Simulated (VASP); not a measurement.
# GeSe5 (R3m) in VASP: relaxation of cell and atoms with PBE

Aim: the relaxation of cell and atoms of GeSe5 with PBE.

Everything below comes from runs of VASP 6.6.1. Logs are shortened: lines on timing, memory, paths and dates and some standing lists are left out, and cuts for length are marked.

## (1) The cell of the first run

Symmetry: R3m, No. 160, trigonal system. The conventional cell has a = 6.811 Å, b = 6.811 Å, c = 14.137 Å, α = 90.00°, β = 90.00°, γ = 120.00°. Ge (site symmetry 3m) has 4 Se at 2.34 to 2.68 Å within 3.1 Å. Se (site symmetry m) has 1 Ge at 2.34 Å and 4 Se at 2.94 to 3.07 Å within 3.1 Å. Within 4.1 Å of Se (site symmetry 3m) lie 12 Se at 3.07 to 4.04 Å. Se (site symmetry 3m) has 1 Ge at 2.68 Å and 3 Se at 2.98 Å within 3.5 Å.

The cell was generated, and may not be a known phase.

## (2) Relaxation of cell and atoms, PBE

INCAR

```
ALGO     = All            # electronic algorithm
EDIFF    = 1E-7           # SCF threshold, eV
EDIFFG   = -0.08          # ionic threshold
ENCUT    = 620            # plane-wave cutoff, eV
GGA      = PE             # functional
GGA_COMPAT= False        
IBRION   = 2              # ionic algorithm
ISEARCH  = 1            
ISIF     = 3              # what is computed and relaxed
ISMEAR   = 0              # smearing method
KPAR     = 4            
LASPH    = True           # aspherical terms in the spheres
LCHARG   = False          # write CHGCAR
LREAL    = False          # projectors in reciprocal space
LWAVE    = False          # write WAVECAR
NELM     = 300            # most SCF steps
NELMIN   = 4            
NSW      = 36             # ionic steps
PREC     = Accurate       # precision mode
SIGMA    = 0.2            # smearing width, eV
```

KPOINTS

```
k-points
0
Gamma
  3 3 3
```

POSCAR

```
GeSe5
1.0
    3.4056954200      1.9662791700      4.7124620200
   -3.4056954200      1.9662791700      4.7124620200
    0.0000000000     -3.9325583400      4.7124620200
Ge Se
1 5
Direct
    0.6549929200      0.6549929200      0.6549929200
    0.5152391100      0.0835234800      0.5152391100
    0.5152391100      0.5152391100      0.0835234800
    0.0835234800      0.5152391100      0.5152391100
    0.1908012000      0.1908012000      0.1908012000
    0.8443879000      0.8443879000      0.8443879000
```

Potentials or basis: VASP PAW PBE potentials, release 64 (Ge_d, Se).

Started as:

```console
cat potpaw_PBE.64/Ge_d/POTCAR potpaw_PBE.64/Se/POTCAR > POTCAR
mpirun -np 4 vasp_std > vasp.out
```

OUTCAR:

```text
EDIFF = 1E-7
   EDIFFG = -0.08
   ENCUT = 620
   GGA = PE
   IBRION = 2
   ISIF = 3
   ISMEAR = 0
   LASPH = True
   LREAL = False
   NELM = 300
   NELMIN = 4
   NSW = 36
   PREC = Accurate

 ion  position               nearest neighbor table
   1  0.655  0.655  0.655-   2 2.34   4 2.34   3 2.34   6 2.68
   2  0.515  0.084  0.515-   1 2.34
   3  0.515  0.515  0.084-   1 2.34
   4  0.084  0.515  0.515-   1 2.34
   5  0.191  0.191  0.191-
   6  0.844  0.844  0.844-   1 2.68

  LATTYP: Found a trigonal (rhomboedric) cell.
 ALAT       =     6.1377775585
 COS(alpha) =     0.3842288801

  Lattice vectors:

 A1 = (   3.4056954200,   1.9662791700,   4.7124620200)
 A2 = (  -3.4056954200,   1.9662791700,   4.7124620200)
 A3 = (   0.0000000000,  -3.9325583400,   4.7124620200)

Analysis of symmetry for initial positions (statically):
=====================================================================
 Subroutine PRICEL returns:
 Original cell was already a primitive cell.

 Routine SETGRP: Setting up the symmetry group for a
 trigonal (rhombohedral) supercell.

 Subroutine GETGRP returns: Found  6 space group operations
 (whereof  6 operations were pure point group operations)
 out of a pool of 12 trial point group operations.

The static configuration has the point symmetry C_3v.

Analysis of symmetry for dynamics (positions and initial velocities):
=====================================================================
 Subroutine PRICEL returns:
 Original cell was already a primitive cell.

 Routine SETGRP: Setting up the symmetry group for a
 trigonal (rhombohedral) supercell.

 Subroutine GETGRP returns: Found  6 space group operations
 (whereof  6 operations were pure point group operations)
 out of a pool of 12 trial point group operations.

The dynamic configuration has the point symmetry C_3v.

 Subroutine INISYM returns: Found  6 space group operations
 (whereof  6 operations are pure point group operations),
 and found     1 'primitive' translations

----------------------------------------------------------------------------------------

                                     Primitive cell

  volume of cell :     189.3434

  direct lattice vectors                    reciprocal lattice vectors
     3.405695420  1.966279170  4.712462020     0.146812894  0.084762464  0.070734434
    -3.405695420  1.966279170  4.712462020    -0.146812894  0.084762464  0.070734434
     0.000000000 -3.932558340  4.712462020     0.000000000 -0.169524927  0.070734434

  length of vectors
     6.137777559  6.137777559  6.137777561     0.183690123  0.183690123  0.183690123

  position of ions in fractional coordinates (direct lattice)
     0.654992920  0.654992920  0.654992920
     0.515239110  0.083523480  0.515239110
     0.515239110  0.515239110  0.083523480
     0.083523480  0.515239110  0.515239110
     0.190801200  0.190801200  0.190801200
     0.844387900  0.844387900  0.844387900

  ion indices of the primitive-cell ions
   primitive index   ion index
                 1           1
                 2           2
                 3           3
                 4           4
                 5           5
                 6           6

----------------------------------------------------------------------------------------

 KPOINTS: k-points

Automatic generation of k-mesh.
 Grid dimensions read from file:
 generate k-points for:    3    3    3

 Generating k-lattice:

  Cartesian coordinates                     Fractional coordinates (reciprocal lattice)
     0.048937631  0.028254155  0.023578145     0.333333333 -0.000000000  0.000000000
    -0.048937631  0.028254155  0.023578145    -0.000000000  0.333333333  0.000000000
     0.000000000 -0.056508309  0.023578145     0.000000000  0.000000000  0.333333333

  Length of vectors
     0.061230041  0.061230041  0.061230041

  Shift w.r.t. Gamma in fractional coordinates (k-lattice)
     0.000000000  0.000000000  0.000000000

 Subroutine IBZKPT returns following result:
 ===========================================

 Found      6 irreducible k-points:

 Following reciprocal coordinates:
            Coordinates               Weight
  0.000000  0.000000  0.000000      1.000000
  0.333333  0.000000  0.000000      6.000000
  0.333333  0.333333  0.000000      6.000000
 -0.333333  0.333333  0.000000      6.000000
  0.333333  0.333333  0.333333      2.000000
 -0.333333  0.333333  0.333333      6.000000
   k-points           NKPTS =      6   k-points in BZ     NKDIM =      6   number of bands    NBANDS=     26
   number of dos      NEDOS =    301   number of ions     NIONS =      6
   total plane-waves  NPLWV = 125000
   dimension x,y,z NGX =    50 NGY =   50 NGZ =   50
   dimension x,y,z NGXF=   100 NGYF=  100 NGZF=  100
   ions per type =               1   5
   NGX,Y,Z   is equivalent  to a cutoff of  13.54, 13.54, 13.54 a.u.
   NGXF,Y,Z  is equivalent  to a cutoff of  27.09, 27.09, 27.09 a.u.
 SYSTEM =  unknown system
   PREC   = accura    normal or accurate (medium, high low for compatibility)
   ISTART =      0    job   : 0-new  1-cont  2-samecut
   ICHARG =      2    charge: 1-file 2-atom 10-const
   ISPIN  =      1    spin polarized calculation?
   LNONCOLLINEAR =      F non collinear calculations
   LSORBIT =      F    spin-orbit coupling
   LASPH  =      T    aspherical Exc in radial PAW
   ENCUT  =  620.0 eV  45.57 Ry    6.75 a.u.  12.46 12.46 12.46*2*pi/ulx,y,z
   NELM   =    300;   NELMIN=  4; NELMDL= -5     # of ELM steps
   EDIFF  = 0.1E-06   stopping-criterion for ELM
   LREAL  =      F    real-space projection
   EDIFFG = -.8E-01   stopping-criterion for IOM
   NSW    =     36    number of steps for IOM
   IBRION =      2    ionic relax: 0-MD 1-quasi-New 2-CG
   NFREE  =      1    steps in history (QN), initial steepest desc. (CG)
   ISIF   =      3    stress and relaxation
   ISYM   =      2    0-nonsym 1-usesym 2-fastsym
   POTIM  = 0.5000    time-step for ionic-motion
   TEBEG  =    0.0;   TEEND  =   0.0 temperature during run
   PSTRESS=    0.0 pullay stress
   NELECT =      44.0000    total number of electrons
   NUPDOWN=      -1.0000    fix difference up-down
   EMIN   =  10.00;   EMAX   =-10.00  energy-range for DOS
   EFERMI =   0.00;   METHOD = LEGACY
   ISMEAR =     0;   SIGMA  =   0.20  broadening in eV -4-tet -1-fermi 0-gaus
   EFERMI_NEDOS =   21; number of points for ismear=-14 and -15
   IALGO  =     58    algorithm
   IMIX   =      4    mixing-type and parameters
     AMIX     =   0.40;   BMIX     =  1.00
     AMIX_MAG =   1.60;   BMIX_MAG =  1.00
  volume/ion in A,a.u.               =      31.56       212.96
  Fermi-wavevector in a.u.,A,eV,Ry     =   1.006489  1.901988 13.782975  1.013020
  Thomas-Fermi vector in A             =   2.139235
   LORBIT       =      0    0 simple, 1 ext, 2 COOP (PROOUT), +10 PAW based schemes
   GGA     = PE    functional components
   LHFCALC =     F    Hartree Fock is set to
   AEXX    =    0.0000 exact exchange contribution
   IVDW    =     0    specifies the selected vdW correction
   LEPSILON=     F    determine dielectric tensor
   LRPA    =     F    only Hartree local field effects (RPA)
 conjugate gradient relaxation of ions
 non-spin polarized calculation
 Gauss-broadening in eV      SIGMA  =   0.20
  energy-cutoff  :      620.00
  volume of cell :      189.34
 maximum number of plane-waves:      6673
 NGX is ok and might be reduce to    50

--------------------------------------- Ionic step        1  -------------------------------------------

 number of electron      43.9999987 magnetization

 Free energy of the ion-electron system (eV)
  ---------------------------------------------------
  ext. energy  EPLUGINS =         0.00000000
  ---------------------------------------------------
  free energy    TOTEN  =       -18.83668540 eV

  energy without entropy =      -18.74777974  energy(sigma->0) =      -18.79223257

------------------------ aborting loop because EDIFF is reached ----------------------------------------

  FORCE on cell =-STRESS in cart. coord.  units (eV):
  Direction    XX          YY          ZZ          XY          YZ          ZX
  --------------------------------------------------------------------------------------
  -------------------------------------------------------------------------------------
  Total        3.4538669      3.4538669    -10.3971337      0.0000000     -0.0000000      0.0000000
  in kB       29.2257782     29.2257782    -87.9780062      0.0000000     -0.0000000      0.0000000
  external PRESSURE =      -9.8421499 kB  Pullay stress =       0.0000000 kB
[... 101 lines left out ...]
  FREE ENERGIE OF THE ION-ELECTRON SYSTEM (eV)
  ---------------------------------------------------
  free  energy   TOTEN  =       -20.2826631831 eV

  energy  without entropy=      -20.2479282775  energy(sigma->0) =      -20.26529573

[... ionic steps 4 to 33 ...]

--------------------------------------- Ionic step       34  -------------------------------------------

 number of electron      44.0000001 magnetization

------------------------ aborting loop because EDIFF is reached ----------------------------------------

  FORCE on cell =-STRESS in cart. coord.  units (eV):
  Direction    XX          YY          ZZ          XY          YZ          ZX
  --------------------------------------------------------------------------------------
  -------------------------------------------------------------------------------------
  Total        0.1598085      0.1598085      0.6550196      0.0000000      0.0000000     -0.0000000
  in kB        1.6633096      1.6633096      6.8175370      0.0000000      0.0000000     -0.0000000
  external PRESSURE =       3.3813854 kB  Pullay stress =       0.0000000 kB
[... 65 lines left out ...]
  energy  without entropy=      -21.2725070942  energy(sigma->0) =      -21.32039874

--------------------------------------- Ionic step       36  -------------------------------------------

 number of electron      43.9999999 magnetization

 Free energy of the ion-electron system (eV)
  ---------------------------------------------------
  ext. energy  EPLUGINS =         0.00000000
  ---------------------------------------------------
  free energy    TOTEN  =       -21.37118523 eV

  energy without entropy =      -21.27561911  energy(sigma->0) =      -21.32340217

 E-fermi :   2.7540     XC(G=0):  -9.1817

 val. band max:        2.7045833041   @ k =  -0.3333   0.3333   0.3333
 cond. band min:       2.7601302100   @ k =   0.3333   0.3333   0.3333
 fundamental gap:      0.0555469059
 Fermi energy:         2.7539759526

 k-point     1 :       0.0000    0.0000    0.0000
  band No.  band energies     occupation
      1     -21.8685      2.00000
      2     -21.8685      2.00000
      3     -21.8614      2.00000
      4     -21.8394      2.00000
      5     -21.8394      2.00000
      6     -12.1937      2.00000
[... 196 lines left out ...]
  FREE ENERGIE OF THE ION-ELECTRON SYSTEM (eV)
  ---------------------------------------------------
  free  energy   TOTEN  =       -21.3711852308 eV

  energy  without entropy=      -21.2756191246  energy(sigma->0) =      -21.32340218

 reached required accuracy - stopping structural energy minimisation
```

It took 24 min on 4 MPI ranks of Intel Xeon Platinum 8259CL at 2.50GHz (Skylake/Cascade Lake), shared host; peak memory 0.38 GiB.

Results:

* Free energy: -21.3712 eV
* Relaxed volume: 25.80 Å³/atom
* Relaxed cell: a = 5.398 Å, b = 5.398 Å, c = 5.398 Å, α = 83.93°, β = 83.93°, γ = 83.93°
* Space group after relaxing (to 0.1 Å): R3m (No. 160)
* Energy gained by relaxing: 422.4 meV/atom
* Ionic steps: 36
* Pressure after relaxing: 0.1 GPa
* Largest force after relaxing: 0.075 eV/Å

Forces on the atoms (eV/Å):
```
Ge   0.000  0.000 -0.075
Se   0.017 -0.010  0.029
Se   0.000  0.020  0.029
Se  -0.017 -0.010  0.029
Se   0.000  0.000  0.064
Se   0.000  0.000 -0.075
```

Step by step:
| step | energy change (eV) | largest force (eV/Å) | pressure (GPa) | volume (Å³) |
| --- | --- | --- | --- | --- |
| 1 | 0.0000 | 2.6608 | -0.98 | 189.34 |
| 2 | -1.2531 | 2.4902 | -0.35 | 183.29 |
| 3 | -1.4460 | 2.4359 | 1.15 | 179.88 |
| 4 | -1.9862 | 0.6838 | 0.27 | 182.74 |
| 5 | -2.0081 | 0.8257 | 0.38 | 183.47 |
| 6 | -2.0908 | 0.3723 | -0.59 | 185.90 |
| 7 | -2.1004 | 0.4921 | -0.97 | 187.12 |
| 8 | -2.1284 | 0.5632 | 0.55 | 182.21 |
| 9 | -2.1311 | 0.4202 | 0.18 | 183.30 |
| 10 | -2.1514 | 0.4779 | 0.18 | 183.17 |
| 11 | -2.2025 | 0.6424 | 0.21 | 182.69 |
| 12 | -2.2447 | 0.9338 | 0.40 | 181.44 |
| 13 | -2.2523 | 0.8929 | 0.32 | 181.53 |
| 14 | -2.2716 | 0.7859 | 0.07 | 181.81 |
| 15 | -2.2939 | 0.6340 | -0.35 | 182.35 |
| 16 | -2.2861 | 0.5161 | -0.87 | 183.36 |
| 17 | -2.2981 | 0.5649 | -0.61 | 182.78 |
| 18 | -2.3148 | 0.5187 | -0.53 | 181.95 |
| 19 | -2.3549 | 0.3993 | -0.25 | 179.47 |
| 20 | -2.3903 | 0.4572 | 0.44 | 174.52 |
| 21 | -2.4051 | 0.2423 | -0.16 | 175.27 |
| 22 | -2.4088 | 0.1422 | -0.63 | 175.89 |
| 23 | -2.4208 | 0.1704 | -0.54 | 173.89 |
| 24 | -2.4462 | 0.2625 | -0.18 | 167.98 |
| 25 | -2.4340 | 0.6978 | 1.07 | 156.55 |
| 26 | -2.4529 | 0.3782 | 0.17 | 164.03 |
| 27 | -2.4644 | 0.3524 | 0.14 | 162.68 |
| 28 | -2.4904 | 0.2855 | 0.12 | 158.65 |
| 29 | -2.4815 | 0.3671 | 0.76 | 150.79 |
| 30 | -2.4986 | 0.2554 | 0.26 | 155.88 |
| 31 | -2.4993 | 0.2671 | 0.33 | 154.89 |
| 32 | -2.5135 | 0.2599 | 0.05 | 155.29 |
| 33 | -2.5252 | 0.2383 | -0.53 | 156.18 |
| 34 | -2.5309 | 0.0761 | 0.34 | 153.93 |
| 35 | -2.5316 | 0.1032 | 0.11 | 154.50 |
| 36 | -2.5345 | 0.0752 | 0.08 | 154.81 |

Final structure:
```xyz
6
Lattice="3.6094 2.0839 3.4303 -3.6094 2.0839 3.4303 0.0000 -4.1678 3.4303" Properties=species:S:1:pos:R:3 pbc="T T T"
Ge    0.0000    0.0000    5.7192
Se    1.7940   -1.0358    3.9425
Se    0.0000    2.0715    3.9425
Se   -1.7940   -1.0358    3.9425
Se    0.0000    0.0000    2.3672
Se    0.0000    0.0000    8.9438
```

Caveat: the k points lie up to 0.39 Å⁻¹ apart in the final cell; this odd mesh misses L, so gap, dielectric constants and Born charges aren't listed; the volume moved by over 15 % at a fixed basis, so the end points are rough; the relaxation stopped at a loose force limit of 0.08 eV/Å, so its end isn't a converged minimum.
